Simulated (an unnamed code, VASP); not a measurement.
# Two plane-wave programs on Zn

```
Zn
1.0
     2.63503    0.00000    0.00000
    -1.31751    2.28200    0.00000
     0.00000    0.00000    5.09615
Zn
2
Direct
  0.33333 0.66667 0.25000
  0.66667 0.33333 0.75000
```

Alike in both runs: functional PBE; k mesh 18 × 18 × 10; occupations gaussian, width 0.1 eV; no spin polarisation.

The unnamed code relaxed the structure, and its values are those at the end. VASP's run is a single point on that final structure, the one shown.

```csv
,VASP,unnamed code
version,VASP 6.6.1,unnamed code
potentials or method,"VASP PAW PBE potentials, release 64 (Zn)","scalar-relativistic, plane waves, PAW"
plane-wave cutoff (eV),500,420
valence electrons in the cell,24,24
```

The unnamed code gave:

| Quantity | Value |
| --- | --- |
| gap on the k mesh at the Fermi level (eV) | none |
| pressure (GPa) | 0.0 |

**Question.** What did VASP give for the same quantities?

**Answer.** gap on the k mesh at the Fermi level (eV): none; pressure (GPa): 0.3.

A gap of «none» marks a metal or a gap that the smearing closes.

Run times:

|  | unnamed code | VASP |
| --- | --- | --- |
| wall time | 15 s | not given |
| run on | 4 threads | 1 core |
| processor | Intel Xeon Platinum 8259CL (Skylake/Cascade Lake) | Intel Xeon 6975P-C (Granite Rapids) |
| launch command | `dft run input.yaml --threads 4 --pin off --max-ram 10240MiB --backend cpu --events-out ev --progress --plain --runs-dir out` | `mpirun -np 1 vasp_std > vasp.out` |

Each time is that of a single run on a host shared with other jobs, which can slow it. The unnamed code's time covers its whole relaxation, of 8 steps. The unnamed code was a development build. These times show the scale of the cost.
